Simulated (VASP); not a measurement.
The system is Ir.

```
Ir
1.0
     2.71486    0.00000    0.00000
    -1.35743    2.35114    0.00000
     0.00000    0.00000    4.43337
Ir
2
Direct
  0.33333 0.66667 0.25000
  0.66667 0.33333 0.75000
```

This isn't the form of Ir at room conditions, which is fcc.

```yaml
Program: VASP 6.6.1
Task: relaxation of cell and atoms
Functional: r2SCAN
Potentials_or_basis: VASP PAW PBE potentials, release 64 (Ir)
Cutoff: 600 eV
k_mesh: 13 × 13 × 7
Occupations: fermi-dirac, width 0.05 eV
Spin: collinear spin
Starting_moments: "[1.0, 1.0] μB"
```

At the start: pressure 5.8 GPa; volume 14.15 Å³/atom.

**Question.** Where does the relaxation end?

**Answer.** Over 6 steps the energy falls by 4.0 meV/atom and the volume is 14.36 Å³/atom (+1.5 %); space group P6_3/mmc (No. 194, to 0.1 Å) before and after; moment 0.00 μB per cell.

Step by step:
| step | energy change (eV) | largest force (eV/Å) | pressure (GPa) | volume (Å³) |
| --- | --- | --- | --- | --- |
| 1 | 0.0000 | 0.0000 | 5.82 | 28.30 |
| 2 | 0.0996 | 0.0000 | -18.75 | 30.45 |
| 3 | -0.0078 | 0.0000 | -0.20 | 28.74 |
| 4 | -0.0078 | 0.0000 | -0.07 | 28.73 |
| 5 | -0.0080 | 0.0000 | 0.03 | 28.72 |
| 6 | -0.0080 | 0.0000 | 0.01 | 28.73 |

Final structure:
```cif
data_structure
_symmetry_space_group_name_H-M 'P 1'
_symmetry_Int_Tables_number 1
_cell_length_a 2.7327
_cell_length_b 2.7327
_cell_length_c 4.4418
_cell_angle_alpha 90.000
_cell_angle_beta 90.000
_cell_angle_gamma 120.000
_cell_volume 28.73
loop_
_atom_site_label
_atom_site_type_symbol
_atom_site_fract_x
_atom_site_fract_y
_atom_site_fract_z
_atom_site_occupancy
Ir1 Ir 0.33333 0.66667 0.25000 1
Ir2 Ir 0.66667 0.33333 0.75000 1
```

Caveat: the PAW data sets were made with another functional, which shifts forces and pressure a little.

Cost: the r2SCAN cell relaxation behind this (2 atoms in its input) took 7.1 min on one MPI rank of Intel Xeon 6975P-C (Granite Rapids). The command was `mpirun -np 1 vasp_std > vasp.out`. The host was shared with other jobs.
